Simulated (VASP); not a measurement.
# AlCo (P4/mmm) in VASP: notebook

Runs on AlCo. Level: PBEsol. Tasks: single point.

Program: VASP 6.6.1. These are calculated values, not measurements. Logs are shortened: lines on timing, memory, paths and dates and some standing lists are left out, and cuts for length are marked.

## 1. The cell of the first run

The structure is tetragonal, space group P4/mmm (No. 123). Conventional cell: a = 2.904 Å, b = 2.904 Å, c = 2.735 Å, α = 90.00°, β = 90.00°, γ = 90.00°. Within 3.3 Å of Al (site symmetry 4/mmm) lie 8 Co at 2.47 Å and 6 Al at 2.73 to 2.90 Å. Within 3.3 Å of Co (site symmetry 4/mmm) lie 8 Al at 2.47 Å and 6 Co at 2.73 to 2.90 Å.

## 2. Single point, PBEsol (strain +0.030 along x and y, -0.030 along z)

INCAR

```
ALGO = Fast
EDIFF = 1E-6
ENCUT = 520
GGA = PS
ISIF = 2
ISMEAR = 0
LASPH = True
LCHARG = False
LREAL = False
LWAVE = False
NBANDS = 13
NELM = 100
PREC = Accurate
SIGMA = 0.15
```

KPOINTS

```
k-points
0
Gamma
  16 16 16
```

POSCAR

```
AlCo
1.0
    2.9039853063      0.0000000000      0.0000000000
    0.0000000000      2.9039853063      0.0000000000
    0.0000000000      0.0000000000      2.7348211137
Al Co
1 1
Direct
    0.0000000000      0.0000000000      0.0000000000
    0.5000000000      0.5000000000      0.5000000000
```

Potentials or basis: VASP PAW PBE potentials, release 64 (Al, Co).

Launch:

```
cat potpaw_PBE.64/Al/POTCAR potpaw_PBE.64/Co/POTCAR > POTCAR
mpirun -np 1 vasp_std > vasp.out
```

OUTCAR:

```text
EDIFF = 1E-6
   ENCUT = 520
   GGA = PS
   ISIF = 2
   ISMEAR = 0
   LASPH = True
   LREAL = False
   NELM = 100
   PREC = Accurate

 ion  position               nearest neighbor table
   1  0.000  0.000  0.000-   2 2.47   2 2.47   2 2.47   2 2.47   2 2.47   2 2.47   2 2.47   2 2.47

   2  0.500  0.500  0.500-   1 2.47   1 2.47   1 2.47   1 2.47   1 2.47   1 2.47   1 2.47   1 2.47

  LATTYP: Found a simple tetragonal cell.
 ALAT       =     2.9039853063
 C/A-ratio  =     0.9417475728

  Lattice vectors:

 A1 = (   2.9039853063,   0.0000000000,   0.0000000000)
 A2 = (   0.0000000000,   2.9039853063,   0.0000000000)
 A3 = (   0.0000000000,   0.0000000000,   2.7348211137)

Analysis of symmetry for initial positions (statically):
=====================================================================
 Subroutine PRICEL returns:
 Original cell was already a primitive cell.

 Routine SETGRP: Setting up the symmetry group for a
 simple tetragonal supercell.

 Subroutine GETGRP returns: Found 16 space group operations
 (whereof 16 operations were pure point group operations)
 out of a pool of 16 trial point group operations.

The static configuration has the point symmetry D_4h.

Analysis of symmetry for dynamics (positions and initial velocities):
=====================================================================
 Subroutine PRICEL returns:
 Original cell was already a primitive cell.

 Routine SETGRP: Setting up the symmetry group for a
 simple tetragonal supercell.

 Subroutine GETGRP returns: Found 16 space group operations
 (whereof 16 operations were pure point group operations)
 out of a pool of 16 trial point group operations.

The dynamic configuration has the point symmetry D_4h.

 Subroutine INISYM returns: Found 16 space group operations
 (whereof 16 operations are pure point group operations),
 and found     1 'primitive' translations

----------------------------------------------------------------------------------------

                                     Primitive cell

  volume of cell :      23.0631

  direct lattice vectors                    reciprocal lattice vectors
     2.903985306  0.000000000  0.000000000     0.344354359  0.000000000  0.000000000
     0.000000000  2.903985306  0.000000000     0.000000000  0.344354359  0.000000000
     0.000000000  0.000000000  2.734821114     0.000000000  0.000000000  0.365654629

  length of vectors
     2.903985306  2.903985306  2.734821114     0.344354359  0.344354359  0.365654629

  position of ions in fractional coordinates (direct lattice)
     0.000000000  0.000000000  0.000000000
     0.500000000  0.500000000  0.500000000

  ion indices of the primitive-cell ions
   primitive index   ion index
                 1           1
                 2           2

----------------------------------------------------------------------------------------

 KPOINTS: k-points

Automatic generation of k-mesh.
 Grid dimensions read from file:
 generate k-points for:   16   16   16

 Generating k-lattice:

  Cartesian coordinates                     Fractional coordinates (reciprocal lattice)
     0.021522147  0.000000000  0.000000000     0.062500000  0.000000000  0.000000000
     0.000000000  0.021522147  0.000000000     0.000000000  0.062500000  0.000000000
     0.000000000  0.000000000  0.022853414     0.000000000  0.000000000  0.062500000

  Length of vectors
     0.021522147  0.021522147  0.022853414

  Shift w.r.t. Gamma in fractional coordinates (k-lattice)
     0.000000000  0.000000000  0.000000000

 Subroutine IBZKPT returns following result:
 ===========================================

 Found    405 irreducible k-points:

 Following reciprocal coordinates:
            Coordinates               Weight
  0.000000  0.000000  0.000000      1.000000
  0.062500  0.000000  0.000000      4.000000
  0.125000  0.000000  0.000000      4.000000
  0.187500  0.000000  0.000000      4.000000
  0.250000  0.000000  0.000000      4.000000
  0.312500  0.000000  0.000000      4.000000
[... 16 lines left out ...]
  0.437500  0.125000  0.000000      8.000000
  0.500000  0.125000  0.000000      4.000000
 [... further k-points ...]
   k-points           NKPTS =    405   k-points in BZ     NKDIM =    405   number of bands    NBANDS=     13
   number of dos      NEDOS =    301   number of ions     NIONS =      2
   total plane-waves  NPLWV =  11520
   dimension x,y,z NGX =    24 NGY =   24 NGZ =   20
   dimension x,y,z NGXF=    48 NGYF=   48 NGZF=   40
   ions per type =               1   1
   NGX,Y,Z   is equivalent  to a cutoff of  13.74, 13.74, 12.16 a.u.
   NGXF,Y,Z  is equivalent  to a cutoff of  27.48, 27.48, 24.32 a.u.
 SYSTEM =  unknown system
   PREC   = accura    normal or accurate (medium, high low for compatibility)
   ISTART =      0    job   : 0-new  1-cont  2-samecut
   ICHARG =      2    charge: 1-file 2-atom 10-const
   ISPIN  =      1    spin polarized calculation?
   LNONCOLLINEAR =      F non collinear calculations
   LSORBIT =      F    spin-orbit coupling
   LASPH  =      T    aspherical Exc in radial PAW
   ENCUT  =  520.0 eV  38.22 Ry    6.18 a.u.   5.40  5.40  5.08*2*pi/ulx,y,z
   NELM   =    100;   NELMIN=  2; NELMDL= -5     # of ELM steps
   EDIFF  = 0.1E-05   stopping-criterion for ELM
   LREAL  =      F    real-space projection
   EDIFFG = 0.1E-04   stopping-criterion for IOM
   NSW    =      0    number of steps for IOM
   IBRION =     -1    ionic relax: 0-MD 1-quasi-New 2-CG
   NFREE  =      0    steps in history (QN), initial steepest desc. (CG)
   ISIF   =      2    stress and relaxation
   ISYM   =      2    0-nonsym 1-usesym 2-fastsym
   POTIM  = 0.5000    time-step for ionic-motion
   TEBEG  =    0.0;   TEEND  =   0.0 temperature during run
   PSTRESS=    0.0 pullay stress
   NELECT =      12.0000    total number of electrons
   NUPDOWN=      -1.0000    fix difference up-down
   EMIN   =  10.00;   EMAX   =-10.00  energy-range for DOS
   EFERMI =   0.00;   METHOD = LEGACY
   ISMEAR =     0;   SIGMA  =   0.15  broadening in eV -4-tet -1-fermi 0-gaus
   EFERMI_NEDOS =   21; number of points for ismear=-14 and -15
   IALGO  =     68    algorithm
   IMIX   =      4    mixing-type and parameters
     AMIX     =   0.40;   BMIX     =  1.00
     AMIX_MAG =   1.60;   BMIX_MAG =  1.00
  volume/ion in A,a.u.               =      11.53        77.82
  Fermi-wavevector in a.u.,A,eV,Ry     =   1.316728  2.488255 23.589400  1.733772
  Thomas-Fermi vector in A             =   2.446819
   LORBIT       =      0    0 simple, 1 ext, 2 COOP (PROOUT), +10 PAW based schemes
   GGA     = PS    functional components
   LHFCALC =     F    Hartree Fock is set to
   AEXX    =    0.0000 exact exchange contribution
   IVDW    =     0    specifies the selected vdW correction
   LEPSILON=     F    determine dielectric tensor
   LRPA    =     F    only Hartree local field effects (RPA)
 non-spin polarized calculation
 RMM-DIIS sequential band-by-band and
 Gauss-broadening in eV      SIGMA  =   0.15
  energy-cutoff  :      520.00
  volume of cell :       23.06
 maximum number of plane-waves:       634
 NGX is ok and might be reduce to    24
   NGX = 11   NGY = 11   NGZ = 11

 number of electron      12.0000009 magnetization

 Free energy of the ion-electron system (eV)
  ---------------------------------------------------
  ext. energy  EPLUGINS =         0.00000000
  ---------------------------------------------------
  free energy    TOTEN  =       -13.04500925 eV

  energy without entropy =      -13.03266537  energy(sigma->0) =      -13.03883731

 E-fermi :  10.4268     XC(G=0): -12.4015

 val. band max:       10.4180995700   @ k =   0.4375   0.3750   0.3750
 cond. band min:      10.4271101084   @ k =   0.4375   0.0000   0.4375
 fundamental gap:      0.0090105385
 Fermi energy:        10.4268251800

 k-point     1 :       0.0000    0.0000    0.0000
  band No.  band energies     occupation
      1      -0.6010      2.00000
      2       7.4473      2.00000
      3       7.5516      2.00000
      4       9.5257      2.00000
      5       9.7794      2.00000
      6       9.7794      2.00000
      7      15.7555      0.00000
      8      15.7555      0.00000
      9      18.0004      0.00000
     10      19.0419      0.00000
     11      19.3261      0.00000
     12      25.8614      0.00000
     13      31.2387      0.00000

 k-point     2 :       0.0625    0.0000    0.0000
  band No.  band energies     occupation
      1      -0.5296      2.00000
      2       7.4421      2.00000
      3       7.5626      2.00000
      4       9.4836      2.00000
      5       9.7493      2.00000
      6       9.7829      2.00000
      7      15.1140      0.00000
      8      15.8610      0.00000
      9      18.0932      0.00000
     10      19.1909      0.00000
     11      19.8092      0.00000
     12      26.0375      0.00000
     13      30.3291      0.00000

 k-point     3 :       0.1250    0.0000    0.0000
  band No.  band energies     occupation
      1      -0.3161      2.00000
      2       7.3978      2.00000
      3       7.6057      2.00000
      4       9.3687      2.00000
      5       9.6656      2.00000
      6       9.7930      2.00000
      7      13.8981      0.00000
      8      16.1667      0.00000
      9      18.3656      0.00000
     10      19.1752      0.00000
     11      20.9887      0.00000
     12      26.5995      0.00000
     13      28.8438      0.00000
[... 305 lines left out ...]
 k-point    23 :       0.4375    0.1250    0.0000
  band No.  band energies     occupation
      1       2.9286      2.00000
      2       4.8089      2.00000
      3       8.0720      2.00000
      4       8.5505      2.00000
      5       9.1330      2.00000
      6       9.7678      2.00000
      7      10.5380      0.29465
      8      17.0416      0.00000
      9      18.9131      0.00000
     10      22.0991      0.00000
     11      22.4063      0.00000
     12      24.2008      0.00000
     13      26.3850      0.00000

 k-point    24 :       0.5000    0.1250    0.0000
  band No.  band energies     occupation
      1       3.6376      2.00000
      2       4.0625      2.00000
      3       8.1079      2.00000
      4       8.5215      2.00000
      5       9.1101      2.00000
      6       9.7717      2.00000
      7      10.4781      0.62854
      8      17.4563      0.00000
      9      18.4835      0.00000
     10      22.3382      0.00000
     11      22.8913      0.00000
     12      23.3231      0.00000
     13      26.7440      0.00000

 [... further k-points ...]
[... 5 lines left out ...]
  --------------------------------------------------------------------------------------
  -------------------------------------------------------------------------------------
  Total       -1.2087855     -1.2087855      0.5255435      0.0000000      0.0000000      0.0000000
  in kB      -83.9734619    -83.9734619     36.5091329      0.0000000      0.0000000      0.0000000
  external PRESSURE =     -43.8125970 kB  Pullay stress =       0.0000000 kB

 VOLUME and BASIS-vectors are now :
 -----------------------------------------------------------------------------
  energy-cutoff  :      520.00
  volume of cell :       23.06
      direct lattice vectors                 reciprocal lattice vectors
     2.903985306  0.000000000  0.000000000     0.344354359  0.000000000  0.000000000
     0.000000000  2.903985306  0.000000000     0.000000000  0.344354359  0.000000000
     0.000000000  0.000000000  2.734821114     0.000000000  0.000000000  0.365654629

 POSITION                                       TOTAL-FORCE (eV/Angst)
 -----------------------------------------------------------------------------------
      0.00000      0.00000      0.00000         0.000000      0.000000      0.000000
      1.45199      1.45199      1.36741         0.000000      0.000000      0.000000
 -----------------------------------------------------------------------------------
    total drift:                                0.000000     -0.000000     -0.000000

  FREE ENERGIE OF THE ION-ELECTRON SYSTEM (eV)
  ---------------------------------------------------
  free  energy   TOTEN  =       -13.0450092519 eV

  energy  without entropy=      -13.0326653700  energy(sigma->0) =      -13.03883731
```

It took 1.9 min on 1 thread of Intel Xeon 8259CL, shared host; peak memory 0.24 GiB.

Results:

```
Free energy            : -13.0450 eV
Pressure               : -4.4 GPa
Band gap on the k mesh : zero (bands 6 and 7 overlap by 2.69 eV)
```

Caveat: the cell differs from its parent crystal (strain +0.030 along x and y, -0.030 along z); the cell stands under tension; the PAW data sets were made with another functional, which shifts forces and pressure a little; the run has no spin polarisation. Spin polarisation is off, so any magnetic state and its effect on volume and gap are missing.

## 3. Single point, PBEsol (strain +0.015 along x and y, +0.000 along z)

INCAR

```
PREC     = Accurate       # precision mode
ENCUT    = 520            # plane-wave cutoff, eV
EDIFF    = 1E-6           # SCF threshold, eV
ISMEAR   = 0              # smearing method
SIGMA    = 0.15           # smearing width, eV
LREAL    = F              # projectors in reciprocal space
LASPH    = T              # aspherical terms in the spheres
NELM     = 80             # most SCF steps
ALGO     = Normal         # electronic algorithm
ISIF     = 2              # what is computed and relaxed
LWAVE    = F              # write WAVECAR
LCHARG   = F              # write CHGCAR
GGA      = PS             # functional
NBANDS   = 13             # bands
```

KPOINTS

```
regular mesh
0
Gamma
  16 16 16
```

POSCAR

```
AlCo
1.0
    2.8616942581      0.0000000000      0.0000000000
    0.0000000000      2.8616942581      0.0000000000
    0.0000000000      0.0000000000      2.8194032100
Al Co
1 1
Direct
    0.0000000000      0.0000000000      0.0000000000
    0.5000000000      0.5000000000      0.5000000000
```

Potentials or basis: VASP PAW PBE potentials, release 64 (Al, Co).

Launch:

```
cat potpaw_PBE.64/Al/POTCAR potpaw_PBE.64/Co/POTCAR > POTCAR
mpirun -np 1 vasp_std > vasp.out
```

Wall time 95 s (1 thread of Intel Xeon 8259CL, shared host); peak memory 0.25 GiB.

Results (log left out):

- Free energy: -13.0752 eV
- Pressure: -4.6 GPa
- Band gap on the k mesh: zero (bands 6 and 7 overlap by 2.64 eV)

Stress tensor (GPa, compression positive):
```
-5.48  0.00  0.00
 0.00 -5.48  0.00
 0.00  0.00 -2.94
```

Levels at points of the mesh, in eV from the Fermi level:
| k point | band 3 | band 4 | band 5 | band 6 | band 7 | band 8 | band 9 | band 10 |
| --- | --- | --- | --- | --- | --- | --- | --- | --- |
| (0.00, 0.00, 0.00) | -2.96 | -0.84 | -0.78 | -0.78 | 5.82 | 5.82 | 6.36 | 8.73 |
| (0.50, 0.00, 0.00) | -2.39 | -1.72 | -1.61 | -0.67 | 0.14 | 8.43 | 10.43 | 10.94 |
| (0.50, 0.50, 0.00) | -2.72 | -2.72 | -1.42 | -1.42 | -0.27 | 2.33 | 3.44 | 13.06 |
| (0.00, 0.00, 0.50) | -2.37 | -1.71 | -1.71 | -0.71 | 0.28 | 8.44 | 10.48 | 10.48 |
| (0.50, 0.00, 0.50) | -2.66 | -2.57 | -1.50 | -1.49 | -0.22 | 2.48 | 3.58 | 12.69 |
| (0.50, 0.50, 0.50) | -3.91 | -0.23 | -0.17 | 2.37 | 2.37 | 2.42 | 4.19 | 5.29 |

Caveat: the cell differs from its parent crystal (strain +0.015 along x and y, +0.000 along z); the cell stands under tension; the PAW data sets were made with another functional, which shifts forces and pressure a little; the run has no spin polarisation.

## 4. Single point, PBEsol (strain +0.030 along x and y, -0.015 along z)

INCAR

```
PREC = Accurate
ENCUT = 520
EDIFF = 1E-6
ISMEAR = 0
SIGMA = 0.15
LREAL = False
LASPH = True
NELM = 60
ALGO = Normal
ISIF = 2
LWAVE = False
LCHARG = False
GGA = PS
NBANDS = 13
```

KPOINTS is that of step 3.

POSCAR

```
AlCo
1.0
    2.9039853063      0.0000000000      0.0000000000
    0.0000000000      2.9039853063      0.0000000000
    0.0000000000      0.0000000000      2.7771121618
Al Co
1 1
Direct
    0.0000000000      0.0000000000      0.0000000000
    0.5000000000      0.5000000000      0.5000000000
```

Launch:

```
cat potpaw_PBE.64/Al/POTCAR potpaw_PBE.64/Co/POTCAR > POTCAR
mpirun -np 1 vasp_std > vasp.out
```

Run time: 1.7 min. Hardware: 1 thread of Intel Xeon 8259CL, shared host; peak memory 0.25 GiB.

Results (log left out):

- Free energy: -13.0479 eV
- Pressure: -6.8 GPa
- Band gap on the k mesh: zero (bands 6 and 7 overlap by 2.67 eV)

Stress tensor (GPa, compression positive):
```
-9.50  0.00  0.00
 0.00 -9.50  0.00
 0.00  0.00 -1.32
```

Levels at points of the mesh, in eV from the Fermi level:
```tsv
k point	band 4	band 5	band 6	band 7	band 8	band 9
(0.00, 0.00, 0.00)	-0.86	-0.68	-0.68	5.42	5.42	7.07
(0.50, 0.00, 0.00)	-1.73	-1.40	-0.58	0.08	8.40	10.03
(0.50, 0.50, 0.00)	-2.79	-1.24	-1.24	-0.29	2.14	3.21
(0.00, 0.00, 0.50)	-1.70	-1.70	-0.72	0.48	8.47	10.17
(0.50, 0.00, 0.50)	-2.35	-1.50	-1.46	-0.16	2.58	3.62
(0.50, 0.50, 0.50)	-0.24	-0.07	2.38	2.38	2.53	4.10
```

Caveat: the cell differs from its parent crystal (strain +0.030 along x and y, -0.015 along z); the cell stands under tension; the PAW data sets were made with another functional, which shifts forces and pressure a little; the run has no spin polarisation.

## 5. Single point, PBEsol (strain +0.030 along x and y, +0.000 along z)

INCAR

```
  PREC = Accurate
  ENCUT = 520
  EDIFF = 1E-6
  ISMEAR = 0
  SIGMA = 0.15
  LREAL = False
  LASPH = True
  NELM = 80
  ALGO = Normal
  ISIF = 2
  LWAVE = False
  LCHARG = False
  GGA = PS
  NBANDS = 13
```

KPOINTS is that of step 4.

POSCAR, as its differences from that of step 4:

```diff
@@ -4,3 +4,3 @@
     0.0000000000      2.9039853063      0.0000000000
-    0.0000000000      0.0000000000      2.7771121618
+    0.0000000000      0.0000000000      2.8194032100
 Al Co
```

Launch:

```
cat potpaw_PBE.64/Al/POTCAR potpaw_PBE.64/Co/POTCAR > POTCAR
mpirun -np 1 vasp_std > vasp.out
```

It took 1.7 min on 1 thread of Intel Xeon 8259CL, shared host; peak memory 0.25 GiB.

Results (log left out):

| Property | Result |
| --- | --- |
| Free energy | -13.0396 eV |
| Pressure | -9.3 GPa |
| Band gap on the k mesh | zero (bands 6 and 7 overlap by 2.64 eV) |

Stress tensor (GPa, compression positive):
```
-10.93   0.00   0.00
  0.00 -10.93   0.00
  0.00   0.00  -6.05
```

Levels at points of the mesh, in eV from the Fermi level:
| k point | band 4 | band 5 | band 6 | band 7 | band 8 | band 9 |
| --- | --- | --- | --- | --- | --- | --- |
| (0.00, 0.00, 0.00) | -0.82 | -0.71 | -0.71 | 5.52 | 5.52 | 6.58 |
| (0.50, 0.00, 0.00) | -1.67 | -1.46 | -0.61 | 0.10 | 8.39 | 10.11 |
| (0.50, 0.50, 0.00) | -2.71 | -1.28 | -1.28 | -0.27 | 2.17 | 3.20 |
| (0.00, 0.00, 0.50) | -1.65 | -1.65 | -0.69 | 0.36 | 8.43 | 10.21 |
| (0.50, 0.00, 0.50) | -2.42 | -1.45 | -1.43 | -0.18 | 2.46 | 3.47 |
| (0.50, 0.50, 0.50) | -0.23 | -0.12 | 2.37 | 2.37 | 2.47 | 3.94 |

Caveat: the cell differs from its parent crystal (strain +0.030 along x and y, +0.000 along z); the cell stands under tension; the PAW data sets were made with another functional, which shifts forces and pressure a little; the run has no spin polarisation. Spin polarisation is off, so any magnetic state and its effect on volume and gap are missing.

## 6. Summary

| cell | gap on the mesh (eV) | pressure (GPa) |
| --- | --- | --- |
| a = 2.904, b = 2.904, c = 2.735 Å, 2 atoms | none | -4.4 |
| a = 2.862, b = 2.862, c = 2.819 Å, 2 atoms | none | -4.6 |
| a = 2.904, b = 2.904, c = 2.777 Å, 2 atoms | none | -6.8 |
| a = 2.904, b = 2.904, c = 2.819 Å, 2 atoms | none | -9.3 |

Alike in all rows: task single point; level PBEsol; potentials or basis VASP PAW PBE potentials, release 64 (Al, Co); no spin polarisation; k mesh 16 × 16 × 16; cutoff (eV) 520; smearing gaussian 0.15 eV.

Caveats: the cell stands under tension; the PAW data sets were made with another functional, which shifts forces and pressure a little; the run has no spin polarisation.

Total energies depend on the potentials used, so only differences within one code and one set of settings carry meaning.
